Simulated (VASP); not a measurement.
Input of a VASP 6.6.1 run:

The input INCAR:

```
PREC     = Accurate       # precision mode
ENCUT    = 500            # plane-wave cutoff, eV
EDIFF    = 1E-6           # SCF threshold, eV
ISMEAR   = 0              # smearing method
SIGMA    = 0.1            # smearing width, eV
LREAL    = F              # projectors in reciprocal space
LASPH    = T              # aspherical terms in the spheres
NELM     = 120            # most SCF steps
ALGO     = Normal         # electronic algorithm
ISIF     = 2              # what is computed and relaxed
LWAVE    = F              # write WAVECAR
LCHARG   = F              # write CHGCAR
GGA      = PS             # functional
NBANDS   = 12             # bands
GGA_COMPAT= F
```

KPOINTS

```
Automatic mesh
0
Gamma
  18 18 18
```

Contents of POSCAR:

```
Ta
1.0
   -1.6402096504      1.6402096504      1.6402096504
    1.6402096504     -1.6402096504      1.6402096504
    1.6402096504      1.6402096504     -1.6402096504
Ta
1
Direct
    0.0000000000      0.0000000000      0.0000000000
```

Potentials or basis: VASP PAW PBE potentials, release 64 (Ta_pv).

Run with:

```console
$ cat potpaw_PBE.64/Ta_pv/POTCAR > POTCAR
$ mpirun -np 1 vasp_std > vasp.out
```

(1) Estimate the pressure.

(2) What does it give for the band gap on the k mesh?

## Answers

(1) 0.2 GPa.

(2) zero (an odd number of electrons rules out a gap without spin polarisation).

Caveat: the PAW data sets were made with another functional, which shifts forces and pressure a little; spin-orbit coupling is left out, which moves the levels of the heavy elements.

Timing: the PBEsol single point behind this took 21 s of wall time on one MPI rank of Intel Xeon 8481C. The host was shared with other jobs.
